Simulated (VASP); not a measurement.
# AlN in VASP: single point with PBE

Aim: the single point of AlN with PBE.

Program: VASP 6.6.1. These are calculated values, not measurements. Logs are shortened: lines on timing, memory, paths and dates and some standing lists are left out, and cuts for length are marked.

## 1. The cell of the first run

The cell holds a slab with vacuum, 2 atoms: a = 3.104 Å, b = 3.104 Å, c = 24.600 Å, α = 90.00°, β = 90.00°, γ = 120.00°.

## 2. Single point, PBE

Input file INCAR:

```
SYSTEM = AlN
PREC = Accurate
ENCUT = 520
EDIFF = 1E-6
ISMEAR = 0
SIGMA = 0.01
LREAL = .FALSE.
LASPH = .TRUE.
NELM = 120
ALGO = Normal
ISIF = 2
LWAVE = .FALSE.
LCHARG = .FALSE.
LDIPOL = .TRUE.
IDIPOL = 3
DIPOL = 0.5 0.5 0.333
GGA = PE
NBANDS = 11
GGA_COMPAT = .FALSE.
NELMDL = -8
```

Input file KPOINTS:

```
Automatic mesh
0
G
  9 9 1
  0 0 0
```

Input file POSCAR:

```
AlN
1.0
    3.1042378062      0.0000000000      0.0000000000
   -1.5521189031      2.6883487996      0.0000000000
    0.0000000000      0.0000000000     24.6000000000
Al N
1 1
Direct
    0.3333333333      0.6666666667      0.3333333333
    0.6666666667      0.3333333333      0.3333333333
```

Potentials or basis: VASP PAW PBE potentials, release 64 (Al, N).

Command:

```console
cat potpaw_PBE.64/Al/POTCAR potpaw_PBE.64/N/POTCAR > POTCAR
mpirun -np 1 vasp_std > vasp.out
```

OUTCAR:

```text
SYSTEM = AlN
   PREC = Accurate
   ENCUT = 520
   EDIFF = 1E-6
   ISMEAR = 0
   LREAL = .FALSE.
   LASPH = .TRUE.
   NELM = 120
   ISIF = 2
   GGA = PE
   NELMDL = -8

 ion  position               nearest neighbor table
   1  0.333  0.667  0.333-   2 1.79   2 1.79   2 1.79
   2  0.667  0.333  0.333-   1 1.79   1 1.79   1 1.79

  LATTYP: Found a hexagonal cell.
 ALAT       =     3.1042378062
 C/A-ratio  =     7.9246506021

  Lattice vectors:

 A1 = (   3.1042378062,   0.0000000000,   0.0000000000)
 A2 = (  -1.5521189031,   2.6883487996,   0.0000000000)
 A3 = (   0.0000000000,   0.0000000000,  24.6000000000)

Analysis of symmetry for initial positions (statically):
=====================================================================
 Subroutine PRICEL returns:
 Original cell was already a primitive cell.

 Routine SETGRP: Setting up the symmetry group for a
 hexagonal supercell.

 Subroutine GETGRP returns: Found 12 space group operations
 (whereof  6 operations were pure point group operations)
 out of a pool of 24 trial point group operations.

The static configuration has the point symmetry C_3v.
 The point group associated with its full space group is D_3h.

Analysis of symmetry for dynamics (positions and initial velocities):
=====================================================================
 Subroutine PRICEL returns:
 Original cell was already a primitive cell.

 Routine SETGRP: Setting up the symmetry group for a
 hexagonal supercell.

 Subroutine GETGRP returns: Found 12 space group operations
 (whereof  6 operations were pure point group operations)
 out of a pool of 24 trial point group operations.

The dynamic configuration has the point symmetry C_3v.
 The point group associated with its full space group is D_3h.

 Subroutine INISYM returns: Found 12 space group operations
 (whereof  6 operations are pure point group operations),
 and found     1 'primitive' translations

----------------------------------------------------------------------------------------

                                     Primitive cell

  volume of cell :     205.2937

  direct lattice vectors                    reciprocal lattice vectors
     3.104237806  0.000000000  0.000000000     0.322140268  0.185987771  0.000000000
    -1.552118903  2.688348800  0.000000000     0.000000000  0.371975541  0.000000000
     0.000000000  0.000000000 24.600000000     0.000000000  0.000000000  0.040650407

  length of vectors
     3.104237806  3.104237806 24.600000000     0.371975541  0.371975541  0.040650407

  position of ions in fractional coordinates (direct lattice)
     0.333333333  0.666666667  0.333333333
     0.666666667  0.333333333  0.333333333

  ion indices of the primitive-cell ions
   primitive index   ion index
                 1           1
                 2           2

----------------------------------------------------------------------------------------

 KPOINTS: Automatic mesh

Automatic generation of k-mesh.
 Grid dimensions read from file:
 generate k-points for:    9    9    1

 Generating k-lattice:

  Cartesian coordinates                     Fractional coordinates (reciprocal lattice)
     0.035793363  0.020665308  0.000000000     0.111111111 -0.000000000  0.000000000
     0.000000000  0.041330616  0.000000000     0.000000000  0.111111111  0.000000000
     0.000000000  0.000000000  0.040650407     0.000000000  0.000000000  1.000000000

  Length of vectors
     0.041330616  0.041330616  0.040650407

  Shift w.r.t. Gamma in fractional coordinates (k-lattice)
     0.000000000  0.000000000  0.000000000

 Subroutine IBZKPT returns following result:
 ===========================================

 Found     12 irreducible k-points:

 Following reciprocal coordinates:
            Coordinates               Weight
  0.000000  0.000000  0.000000      1.000000
  0.111111  0.000000  0.000000      6.000000
  0.222222  0.000000  0.000000      6.000000
  0.333333  0.000000  0.000000      6.000000
  0.444444  0.000000  0.000000      6.000000
  0.111111  0.111111  0.000000      6.000000
  0.222222  0.111111  0.000000     12.000000
  0.333333  0.111111  0.000000     12.000000
  0.444444  0.111111  0.000000      6.000000
  0.222222  0.222222  0.000000      6.000000
  0.333333  0.222222  0.000000     12.000000
  0.333333  0.333333  0.000000      2.000000
   k-points           NKPTS =     12   k-points in BZ     NKDIM =     12   number of bands    NBANDS=     11
   number of dos      NEDOS =    301   number of ions     NIONS =      2
   total plane-waves  NPLWV = 110592
   dimension x,y,z NGX =    24 NGY =   24 NGZ =  192
   dimension x,y,z NGXF=    48 NGYF=   48 NGZF=  384
   ions per type =               1   1
   NGX,Y,Z   is equivalent  to a cutoff of  12.85, 12.85, 12.98 a.u.
   NGXF,Y,Z  is equivalent  to a cutoff of  25.71, 25.71, 25.95 a.u.
 SYSTEM =  AlN
   PREC   = accura    normal or accurate (medium, high low for compatibility)
   ISTART =      0    job   : 0-new  1-cont  2-samecut
   ICHARG =      2    charge: 1-file 2-atom 10-const
   ISPIN  =      1    spin polarized calculation?
   LNONCOLLINEAR =      F non collinear calculations
   LSORBIT =      F    spin-orbit coupling
   LASPH  =      T    aspherical Exc in radial PAW
   ENCUT  =  520.0 eV  38.22 Ry    6.18 a.u.   5.77  5.77 45.74*2*pi/ulx,y,z
   NELM   =    120;   NELMIN=  2; NELMDL= -8     # of ELM steps
   EDIFF  = 0.1E-05   stopping-criterion for ELM
   LREAL  =      F    real-space projection
   EDIFFG = 0.1E-04   stopping-criterion for IOM
   NSW    =      0    number of steps for IOM
   IBRION =     -1    ionic relax: 0-MD 1-quasi-New 2-CG
   NFREE  =      0    steps in history (QN), initial steepest desc. (CG)
   ISIF   =      2    stress and relaxation
   ISYM   =      2    0-nonsym 1-usesym 2-fastsym
   POTIM  = 0.5000    time-step for ionic-motion
   TEBEG  =    0.0;   TEEND  =   0.0 temperature during run
   PSTRESS=    0.0 pullay stress
   NELECT =       8.0000    total number of electrons
   NUPDOWN=      -1.0000    fix difference up-down
   EMIN   =  10.00;   EMAX   =-10.00  energy-range for DOS
   EFERMI =   0.00;   METHOD = LEGACY
   ISMEAR =     0;   SIGMA  =   0.01  broadening in eV -4-tet -1-fermi 0-gaus
   EFERMI_NEDOS =   21; number of points for ismear=-14 and -15
   IALGO  =     38    algorithm
   IMIX   =      4    mixing-type and parameters
     AMIX     =   0.40;   BMIX     =  1.00
     AMIX_MAG =   1.60;   BMIX_MAG =  1.00
  volume/ion in A,a.u.               =     102.65       692.70
  Fermi-wavevector in a.u.,A,eV,Ry     =   0.555025  1.048846  4.191319  0.308053
  Thomas-Fermi vector in A             =   1.588585
   LORBIT       =      0    0 simple, 1 ext, 2 COOP (PROOUT), +10 PAW based schemes
   GGA     = PE    functional components
   LHFCALC =     F    Hartree Fock is set to
   AEXX    =    0.0000 exact exchange contribution
   IVDW    =     0    specifies the selected vdW correction
   LEPSILON=     F    determine dielectric tensor
   LRPA    =     F    only Hartree local field effects (RPA)
 non-spin polarized calculation
 Gauss-broadening in eV      SIGMA  =   0.01
  energy-cutoff  :      520.00
  volume of cell :      205.29
 maximum number of plane-waves:      5560
 NGX is ok and might be reduce to    24
   NGX = 11   NGY = 11   NGZ = 91

 dipolmoment           0.000000      0.000000     -0.000003 electrons x Angstroem

 number of electron       7.9999998 magnetization

 dipolmoment           0.000000      0.000000      0.000006 electrons x Angstroem

 Free energy of the ion-electron system (eV)
  ---------------------------------------------------
  ext. energy  EPLUGINS =         0.00000000
  ---------------------------------------------------
  free energy    TOTEN  =       -13.86304598 eV

  energy without entropy =      -13.86304598  energy(sigma->0) =      -13.86304598

 E-fermi :  -4.1182     XC(G=0):  -1.7225

 val. band max:       -4.1656518729   @ k =   0.3333   0.3333   0.0000
 cond. band min:      -1.1969218111   @ k =   0.0000   0.0000   0.0000
 fundamental gap:      2.9687300619
 Fermi energy:        -4.1182331164

 k-point     1 :       0.0000    0.0000    0.0000
  band No.  band energies     occupation
      1     -17.9051      2.00000
      2      -6.4645      2.00000
      3      -4.8560      2.00000
      4      -4.8560      2.00000
      5      -1.1969      0.00000
      6       0.7148      0.00000
      7       1.1322      0.00000
      8       1.6307      0.00000
      9       1.6580      0.00000
     10       2.7619      0.00000
     11       2.8601      0.00000

 k-point     2 :       0.1111    0.0000    0.0000
  band No.  band energies     occupation
      1     -17.7705      2.00000
      2      -6.2936      2.00000
      3      -5.4994      2.00000
      4      -4.9532      2.00000
      5      -0.7699      0.00000
      6       0.9184      0.00000
      7       1.3974      0.00000
      8       1.8913      0.00000
      9       1.9249      0.00000
     10       3.0476      0.00000
     11       3.0636      0.00000

 k-point     3 :       0.2222    0.0000    0.0000
  band No.  band energies     occupation
      1     -17.4003      2.00000
      2      -6.8118      2.00000
      3      -5.8104      2.00000
      4      -5.1847      2.00000
      5       0.1393      0.00000
      6       1.4290      0.00000
      7       2.1746      0.00000
      8       2.5634      0.00000
      9       2.7248      0.00000
     10       3.5371      0.00000
     11       3.8521      0.00000
[... 99 lines left out ...]
 k-point    11 :       0.3333    0.2222    0.0000
  band No.  band energies     occupation
      1     -16.3838      2.00000
      2      -8.4615      2.00000
      3      -6.9302      2.00000
      4      -4.3290      2.00000
      5       1.7187      0.00000
      6       3.3466      0.00000
      7       4.6894      0.00000
      8       4.8830      0.00000
      9       5.9825      0.00000
     10       6.0755      0.00000
     11       6.3504      0.00000

 k-point    12 :       0.3333    0.3333    0.0000
  band No.  band energies     occupation
      1     -16.2811      2.00000
      2      -7.9884      2.00000
      3      -7.7996      2.00000
      4      -4.1657      2.00000
      5       1.9475      0.00000
      6       4.0586      0.00000
      7       4.1888      0.00000
      8       5.0991      0.00000
      9       6.5651      0.00000
     10       7.4084      0.00000
     11       7.8728      0.00000

------------------------ aborting loop because EDIFF is reached ----------------------------------------

 vacuum level on the upper side and lower side of the slab       (xc-potential included)        -0.008        -0.008

  FORCE on cell =-STRESS in cart. coord.  units (eV):
  Direction    XX          YY          ZZ          XY          YZ          ZX
  --------------------------------------------------------------------------------------
  -------------------------------------------------------------------------------------
  Total        0.7939000      0.7939000     -0.0119948      0.0000000      0.0000000      0.0000000
  in kB        6.1958468      6.1958468     -0.0936112      0.0000000      0.0000000      0.0000000
  external PRESSURE =       4.0993608 kB  Pullay stress =       0.0000000 kB

 VOLUME and BASIS-vectors are now :
 -----------------------------------------------------------------------------
  energy-cutoff  :      520.00
  volume of cell :      205.29
      direct lattice vectors                 reciprocal lattice vectors
     3.104237806  0.000000000  0.000000000     0.322140268  0.185987771  0.000000000
    -1.552118903  2.688348800  0.000000000     0.000000000  0.371975541  0.000000000
     0.000000000  0.000000000 24.600000000     0.000000000  0.000000000  0.040650407

 POSITION                                       TOTAL-FORCE (eV/Angst)
 -----------------------------------------------------------------------------------
     -0.00000      1.79223      8.20000         0.000000      0.000000      0.000000
      1.55212      0.89612      8.20000        -0.000000      0.000000     -0.000000
 -----------------------------------------------------------------------------------
    total drift:                               -0.000001      0.000000      0.000045

  FREE ENERGIE OF THE ION-ELECTRON SYSTEM (eV)
  ---------------------------------------------------
  free  energy   TOTEN  =       -13.8630459797 eV

  energy  without entropy=      -13.8630459797  energy(sigma->0) =      -13.86304598

 vacuum level on the upper side and lower side of the slab         1.145         1.145
```

Wall time 42 s (1 thread of Intel Xeon (Emerald Rapids), shared host); peak memory 0.31 GiB.

Results:

| Item | Value |
| --- | --- |
| Free energy | -13.8630 eV |
| Band gap on the k mesh | 2.97 eV (least direct gap 3.66 eV) |

Levels at points of the mesh, in eV from the valence-band top:
```tsv
k point	band 2	band 3	band 4	band 5	band 6	band 7
(0.00, 0.00, 0.00)	-2.30	-0.69	-0.69	2.97	4.88	5.30
```
